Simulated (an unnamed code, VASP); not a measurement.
**Li3H2: VASP beside the unnamed code**

```
Li H
1.0
     4.16806    0.00000    0.00000
    -2.08403    3.60965    0.00000
     0.00000    0.00000    3.87884
Li H
3 2
Direct
  0.71219 0.67311 0.00338
  0.32689 0.03908 0.00338
  0.96092 0.28781 0.00338
  0.66667 0.33333 0.91762
  0.33333 0.66667 0.16609
```

Alike in both runs: task relaxation of cell and atoms; functional PBE; k mesh 5 × 5 × 4; occupations gaussian, width 0.2 eV; no spin polarisation.

|  | VASP | unnamed code |
| --- | --- | --- |
| version | VASP 6.6.1 | unnamed code |
| potentials or method | VASP PAW PBE potentials, release 64 (Li_sv, H_h) | scalar-relativistic, plane waves, PAW |
| plane-wave cutoff (eV) | 1230 | 420 |
| valence electrons in the cell | 11 | 11 |

VASP gave:

```
gap on the k mesh at the Fermi level, each at its own relaxed structure (eV)  : none
relaxed volume (Å³/atom)                                                      : 10.39
relaxed length of the cell vector where the two differ most in proportion (Å) : 4.855
```

Question: Estimate the unnamed code's values.

Answer: gap on the k mesh at the Fermi level, each at its own relaxed structure (eV): none; relaxed volume (Å³/atom): 10.57; relaxed length of the cell vector where the two differ most in proportion (Å): 4.887.

A gap of «none» marks a metal or a gap that the smearing closes.

The k mesh is coarse, so the values compare programs but aren't converged.

Run times:

- unnamed code: 11 s of wall time on 1 thread of an Intel Xeon 6975P-C (Granite Rapids), started by `dft run input.yaml --threads 1 --pin off --max-ram 2560MiB --backend cpu --events-out ev --progress --plain --runs-dir out`.

Each time is that of a single run on a shared host, so it is rough. The unnamed code's time covers its whole relaxation, of 14 steps. The unnamed code was a development build. These times show the scale of the cost.
